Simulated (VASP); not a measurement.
# H6C3O in VASP: single point with PBE+D3(BJ)

Aim: the single point of H6C3O with PBE+D3(BJ).

All numbers are computed with VASP 6.6.1; they aren't measurements. Logs are shortened: lines on timing, memory, paths and dates and some standing lists are left out, and cuts for length are marked.

### Step 1. The cell of the first run

The cell holds a disordered packing, 40 atoms: a = 8.707 Å, b = 8.707 Å, c = 8.707 Å, α = 90.00°, β = 90.00°, γ = 90.00°.

### Step 2. Single point, PBE+D3(BJ)

File INCAR:

```
SYSTEM = H6C3O
ALGO = Normal
EDIFF = 1E-6
ENCUT = 520
GGA = PE
GGA_COMPAT = .False.
ISIF = 2
ISMEAR = -1
IVDW = 12
LASPH = .True.
LCHARG = .False.
LREAL = Auto
LWAVE = .False.
NBANDS = 74
NELM = 120
PREC = Accurate
SIGMA = 0.05
```

File KPOINTS:

```
k-points
0
Gamma
  1 1 1
  0 0 0
```

File POSCAR:

```
H6C3O
1.0
    8.7065880000      0.0000000000      0.0000000000
    0.0000000000      8.7065880000      0.0000000000
    0.0000000000      0.0000000000      8.7065880000
C H O
12 24 4
Direct
    0.4313744948      0.8076183230      0.3387779461
    0.4584344636      0.8641961696      0.1826892464
    0.2775714206      0.1553076820      0.8244561475
    0.2576210107      0.0298050166      0.7124375243
    0.7558529242      0.2187998330      0.6316596122
    0.7585979720      0.3961597815      0.6851478444
    0.8189201097      0.7225333276      0.0924931787
    0.9833243516      0.6608903511      0.0423931855
    0.8947592329      0.1739257675      0.9919040616
    1.0974218603      0.3962172093      0.3256384705
    0.5562224835      0.3422580694      0.2057522419
    0.0388900910      0.9293766973      0.3476677661
    0.4914669214      0.7101518988      0.3644481627
    0.4148467804      0.8794719585      0.4526342581
    0.3078243739      0.7589195676      0.3255580717
    0.4365889370      0.8105126830      0.0605173921
    0.4046820637      0.9827041316      0.1472103653
    0.5691207623      0.9272633551      0.1585695797
    0.3156575228      0.2605383418      0.7795935675
    0.1430870509      0.1529186864      0.8486906696
    0.3694903216      0.1242507398      0.8975387373
    0.2237615929     -0.0799624376      0.7822811875
    0.1736271430      0.0403257855      0.6208861611
    0.3470475461      0.0045023378      0.6280876045
    0.6702395933      0.1442815486      0.6977360132
    0.7087276899      0.2207294063      0.5245568069
    0.8727873652      0.1947720508      0.6466138055
    0.8628408741      0.4319717437      0.7472502431
    0.7099681299      0.4584574348      0.5809049423
    0.6526781789      0.4115733971      0.7740690153
    0.7537625531      0.7450450165     -0.0114970411
    0.7214307143      0.6451781111      0.1348519075
    0.8137056675      0.7972928086      0.1983325730
    1.0403386493      0.6378732978      0.1593276264
    1.0000932627      0.5902082423     -0.0553029499
    1.0180337005      0.7790422609      0.0071440155
    0.7634448765      0.1675283130      1.0423715926
    1.0058704971      0.3088236172      0.3269133672
    0.5759661534      0.2415297474      0.2815109662
    0.0194335600      0.8342648119      0.4338438892
```

Potentials or basis: VASP PAW PBE potentials, release 64 (C, H, O).

Run with:

```console
> cat potpaw_PBE.64/C/POTCAR potpaw_PBE.64/H/POTCAR potpaw_PBE.64/O/POTCAR > POTCAR
> mpirun -np 1 vasp_gam > vasp.out
```

OUTCAR:

```text
SYSTEM = H6C3O
   EDIFF = 1E-6
   ENCUT = 520
   GGA = PE
   ISIF = 2
   ISMEAR = -1
   IVDW = 12
   LASPH = .True.
   LREAL = Auto
   NELM = 120
   PREC = Accurate
 IVDW          = 12

 ion  position               nearest neighbor table
   1  0.431  0.808  0.339-  13 1.02  15 1.16  14 1.18   2 1.46
   2  0.458  0.864  0.183-  18 1.13  17 1.17  16 1.18   1 1.46
   3  0.278  0.155  0.824-  19 1.05  21 1.06  20 1.19   4 1.47
   4  0.258  0.030  0.712-  23 1.09  24 1.09  22 1.17   3 1.47
   5  0.756  0.219  0.632-  26 1.02  27 1.05  25 1.14   6 1.61
   6  0.759  0.396  0.685-  28 1.10  29 1.14  30 1.21   5 1.61
   7  0.819  0.723  0.092-  31 1.09  33 1.13  32 1.14   8 1.59
   8  0.983  0.661  0.042-  35 1.06  36 1.12  34 1.15   7 1.59
   9  0.895  0.174  0.992-  37 1.23
  10  0.097  0.396  0.326-  38 1.10
  11  0.556  0.342  0.206-  39 1.11
  12  0.039  0.929  0.348-  40 1.13
  13  0.491  0.710  0.364-   1 1.02
  14  0.415  0.879  0.453-   1 1.18
[... 24 lines left out ...]
  39  0.576  0.242  0.282-  11 1.11
  40  0.019  0.834  0.434-  12 1.13

  LATTYP: Found a simple cubic cell.
 ALAT       =     8.7065880000

  Lattice vectors:

 A1 = (   8.7065880000,   0.0000000000,   0.0000000000)
 A2 = (   0.0000000000,   8.7065880000,   0.0000000000)
 A3 = (   0.0000000000,   0.0000000000,   8.7065880000)

Analysis of symmetry for initial positions (statically):
=====================================================================
 Subroutine PRICEL returns:
 Original cell was already a primitive cell.

 Routine SETGRP: Setting up the symmetry group for a
 simple cubic supercell.

 Subroutine GETGRP returns: Found  1 space group operations
 (whereof  1 operations were pure point group operations)
 out of a pool of 48 trial point group operations.

The static configuration has the point symmetry C_1 .

Analysis of symmetry for dynamics (positions and initial velocities):
=====================================================================
 Subroutine PRICEL returns:
 Original cell was already a primitive cell.

 Routine SETGRP: Setting up the symmetry group for a
 simple cubic supercell.

 Subroutine GETGRP returns: Found  1 space group operations
 (whereof  1 operations were pure point group operations)
 out of a pool of 48 trial point group operations.

The dynamic configuration has the point symmetry C_1 .

[... 152 lines left out ...]
   EDIFFG = 0.1E-04   stopping-criterion for IOM
   NSW    =      0    number of steps for IOM
   IBRION =     -1    ionic relax: 0-MD 1-quasi-New 2-CG
   NFREE  =      0    steps in history (QN), initial steepest desc. (CG)
   ISIF   =      2    stress and relaxation
   ISYM   =      2    0-nonsym 1-usesym 2-fastsym
   POTIM  = 0.5000    time-step for ionic-motion
   TEBEG  =    0.0;   TEEND  =   0.0 temperature during run
   PSTRESS=    0.0 pullay stress
   NELECT =      96.0000    total number of electrons
   NUPDOWN=      -1.0000    fix difference up-down
   EMIN   =  10.00;   EMAX   =-10.00  energy-range for DOS
   EFERMI =   0.00;   METHOD = LEGACY
   ISMEAR =    -1;   SIGMA  =   0.05  broadening in eV -4-tet -1-fermi 0-gaus
   EFERMI_NEDOS =   21; number of points for ismear=-14 and -15
   IALGO  =     38    algorithm
   IMIX   =      4    mixing-type and parameters
     AMIX     =   0.40;   BMIX     =  1.00
     AMIX_MAG =   1.60;   BMIX_MAG =  1.00
  volume/ion in A,a.u.               =      16.50       111.35
  Fermi-wavevector in a.u.,A,eV,Ry     =   0.860962  1.626982 10.085391  0.741255
  Thomas-Fermi vector in A             =   1.978545
   LORBIT       =      0    0 simple, 1 ext, 2 COOP (PROOUT), +10 PAW based schemes
   GGA     = PE    functional components
   LHFCALC =     F    Hartree Fock is set to
   AEXX    =    0.0000 exact exchange contribution
   IVDW    =    12    specifies the selected vdW correction
   LEPSILON=     F    determine dielectric tensor
   LRPA    =     F    only Hartree local field effects (RPA)
 non-spin polarized calculation
  energy-cutoff  :      520.00
  volume of cell :      660.00
 maximum number of plane-waves:      8923
 NGX is ok and might be reduce to    70

 number of electron      95.9999996 magnetization

 Free energy of the ion-electron system (eV)
  ---------------------------------------------------
  ext. energy  EPLUGINS =         0.00000000
  ---------------------------------------------------
  free energy    TOTEN  =      -215.78713612 eV

  energy without entropy =     -215.78713612  energy(sigma->0) =     -215.78713612

 E-fermi :  -3.2697     XC(G=0):  -5.4502

 val. band max:       -4.4563360789   @ k =   0.0000   0.0000   0.0000
 cond. band min:      -0.6111885120   @ k =   0.0000   0.0000   0.0000
 fundamental gap:      3.8451475669
 Fermi energy:        -3.2696954072

 k-point     1 :       0.0000    0.0000    0.0000
  band No.  band energies     occupation
      1     -27.4765      2.00000
      2     -27.2718      2.00000
      3     -27.0554      2.00000
      4     -25.7226      2.00000
      5     -16.6399      2.00000
      6     -16.3243      2.00000
[... 52 lines left out ...]
     59       2.6113      0.00000
     60       2.7304      0.00000
 [bands above 60 left out]

------------------------ aborting loop because EDIFF is reached ----------------------------------------

 Edisp (eV)   -1.27329

 E8    (eV) :    -0.2922

  FORCE on cell =-STRESS in cart. coord.  units (eV):
  Direction    XX          YY          ZZ          XY          YZ          ZX
  --------------------------------------------------------------------------------------
  -------------------------------------------------------------------------------------
  Total      -7.72052     9.05650    -4.33878    -2.60682    -3.95486     4.68266
  in kB     -18.74189    21.98503   -10.53257    -6.32815    -9.60058    11.36735
  external pressure =       -2.43 kB  Pullay stress =        0.00 kB

 VOLUME and BASIS-vectors are now :
 -----------------------------------------------------------------------------
  energy-cutoff  :      520.00
  volume of cell :      660.00
      direct lattice vectors                 reciprocal lattice vectors
     8.706588000  0.000000000  0.000000000     0.114855555  0.000000000  0.000000000
     0.000000000  8.706588000  0.000000000     0.000000000  0.114855555  0.000000000
     0.000000000  0.000000000  8.706588000     0.000000000  0.000000000  0.114855555

 POSITION                                       TOTAL-FORCE (eV/Angst)
 -----------------------------------------------------------------------------------
      3.75580      7.03160      2.94960        -4.939463      0.559673      1.020650
      3.99140      7.52420      1.59060         1.237281      4.962881     -4.447170
      2.41670      1.35220      7.17820        -3.377418     -0.544037     -0.738524
      2.24300      0.25950      6.20290         0.156451     -3.116269     -1.243633
      6.58090      1.90500      5.49960        -1.290657      1.729052      3.689680
      6.60480      3.44920      5.96530        -4.263998     -0.862071      0.778762
[... 32 lines left out ...]
      5.01470      2.10290      2.45100         0.476673     -3.195380      2.585358
      0.16920      7.26360      3.77730        -0.276717     -1.160724      1.089444
 -----------------------------------------------------------------------------------
    total drift:                               -0.015991     -0.018640      0.003908

  FREE ENERGIE OF THE ION-ELECTRON SYSTEM (eV)
  ---------------------------------------------------
  free  energy   TOTEN  =      -217.0604218827 eV

  energy  without entropy=     -217.0604218826  energy(sigma->0) =     -217.06042188
```

OSZICAR:

```text
N       E                     dE             d eps       ncg     rms          rms(c)
DAV:   1     0.674989830597E+03    0.67499E+03   -0.45168E+04   156   0.112E+03
DAV:   2    -0.138439730333E+03   -0.81343E+03   -0.77060E+03   190   0.249E+02
DAV:   3    -0.235850303056E+03   -0.97411E+02   -0.96664E+02   192   0.933E+01
[... 11 lines left out ...]
DAV:  15    -0.215787153668E+03    0.45958E-04   -0.90921E-05   176   0.448E-02    0.130E-02
DAV:  16    -0.215787141154E+03    0.12514E-04   -0.29322E-05   168   0.229E-02    0.582E-03
DAV:  17    -0.215787137798E+03    0.33561E-05   -0.54465E-06   184   0.945E-03    0.299E-03
DAV:  18    -0.215787136500E+03    0.12985E-05   -0.11093E-06   120   0.489E-03    0.145E-03
DAV:  19    -0.215787136122E+03    0.37739E-06   -0.50840E-07    96   0.301E-03
   1 F= -.21706042E+03 E0= -.21706042E+03  d E =-.122654E-09
```

Run time: 2.2 min. Hardware: 1 thread of Intel Xeon (Emerald Rapids), shared host; peak memory 0.66 GiB.

What came out:

| Quantity | Value |
| --- | --- |
| Free energy | -217.0604 eV |
| Pressure | -0.2 GPa |
| Largest force | 7.318 eV/Å |
| Band gap on the k mesh | 3.85 eV |
| Dispersion energy per atom | -0.032 eV |

Forces on the atoms (eV/Å):
```
C   -4.939  0.560  1.021
C    1.237  4.963 -4.447
C   -3.377 -0.544 -0.739
C    0.156 -3.116 -1.244
C   -1.291  1.729  3.690
C   -4.264 -0.862  0.779
C   -1.761 -2.486  0.527
C   -1.110  3.361  3.584
C   -6.677 -0.352  2.561
C    3.987  3.735  0.014
C   -0.773  3.388 -2.393
C    0.239  1.185 -1.034
H    1.920 -2.280  0.767
H    0.834 -0.373 -2.250
H    1.159  0.262  0.591
H    0.077 -0.553  2.461
H   -0.696 -1.385  1.187
H    0.389 -1.263  0.614
H    0.015  1.684 -1.012
H    2.598  1.114  1.478
H    0.172 -0.486  1.913
H    0.624  1.180 -1.273
H   -1.291  0.638  0.343
H    1.269 -0.364  0.605
H    1.302  0.671 -0.100
H   -0.334 -0.353 -3.022
H    1.416 -1.590 -0.403
H   -0.151  0.207 -0.698
H    1.344  0.244  1.081
H    2.003 -0.070 -1.305
H    0.061  1.661 -0.279
H    1.362 -0.772 -0.004
H    0.566  0.367 -1.601
H    0.073 -0.385 -1.878
H   -0.200 -1.219 -0.464
H    1.041 -0.576 -0.045
O    6.781  0.163 -2.746
O   -3.961 -3.727  0.045
O    0.477 -3.195  2.585
O   -0.277 -1.161  1.089
```

Caveat: the k points lie up to 0.72 Å⁻¹ apart; the atoms stand as in a frame of molecular dynamics.
